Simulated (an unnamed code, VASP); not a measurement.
Ni in VASP and in the unnamed code

The input INCAR:

```
SYSTEM = Ni
ALGO = Normal
EDIFF = 1E-7
ENCUT = 520
GGA = PE
ISIF = 2
ISMEAR = 0
ISPIN = 2
LASPH = .TRUE.
LCHARG = .FALSE.
LMAXMIX = 4
LORBIT = 11
LREAL = .FALSE.
LWAVE = .FALSE.
MAGMOM = 0.64
NBANDS = 15
NELM = 150
PREC = Accurate
SIGMA = 0.1
```

File KPOINTS:

```
k-points
0
G
  22 22 22
  0 0 0
```

File POSCAR:

```
Ni
1.0
   -1.3569053439      1.3569053439      1.3569053439
    1.3569053439     -1.3569053439      1.3569053439
    1.3569053439      1.3569053439     -1.3569053439
Ni
1
Direct
    0.0000000000      0.0000000000      0.0000000000
```

Input for the unnamed code:

```yaml
crystal:
  lattice:
    - [-1.3569053439, 1.3569053439, 1.3569053439]
    - [1.3569053439, -1.3569053439, 1.3569053439]
    - [1.3569053439, 1.3569053439, -1.3569053439]
  atoms:
    - { symbol: Ni, position: [0.0, 0.0, 0.0], spin: 0.64 }
basis:
  ecutwfc: 420
kpoints:
  mp_grid: { grid: [22, 22, 22] }
hamiltonian:
  xc: pbe
scf:
  occupations: { method: gaussian, width: 0.1 }
output:
  forces: true
  stress: true
  eigenvalues: true
  populations: true
magnetization:
  spin_polarized: true
```

Alike in both runs: task single point; functional PBE; k mesh 22 × 22 × 22; occupations gaussian, width 0.1 eV; collinear spin.

```csv
,VASP,unnamed code
version,VASP 6.6.1,unnamed code
potentials or method,"VASP PAW PBE potentials, release 64 (Ni)","scalar-relativistic, plane waves, PAW"
plane-wave cutoff (eV),520,420
valence electrons in the cell,10,18
```

The unnamed code gave:

```
gap on the k mesh at the Fermi level (eV)                     : none
pressure (GPa)                                                : 22.6
net moment per atom (μB)                                      : 0.48
size of the moment on the site where the two differ most (μB) : 0.51
```

Which values does VASP return?

gap on the k mesh at the Fermi level (eV): none; pressure (GPa): 22.2; net moment per atom (μB): 0.48; size of the moment on the site where the two differ most (μB): 0.48.

Site moments also hang on the region over which each program counts them. A gap of «none» marks a metal or a gap that the smearing closes. VASP's potentials hold 10 valence electrons a cell and the unnamed code's 18, so a difference there can come from the potentials and not from the codes.

How long it took:

- unnamed code: 9.2 s of wall time on 1 thread of an Arm Neoverse V2, started by `dft run input.yaml --threads 1 --pin off --max-ram 2560MiB --backend cpu --events-out ev --progress --plain --runs-dir out`.

Each time is that of a single run on a host shared with other jobs, which can slow it. A run may also have computed things that aren't shown. The unnamed code was a development build. These times show the scale of the cost.
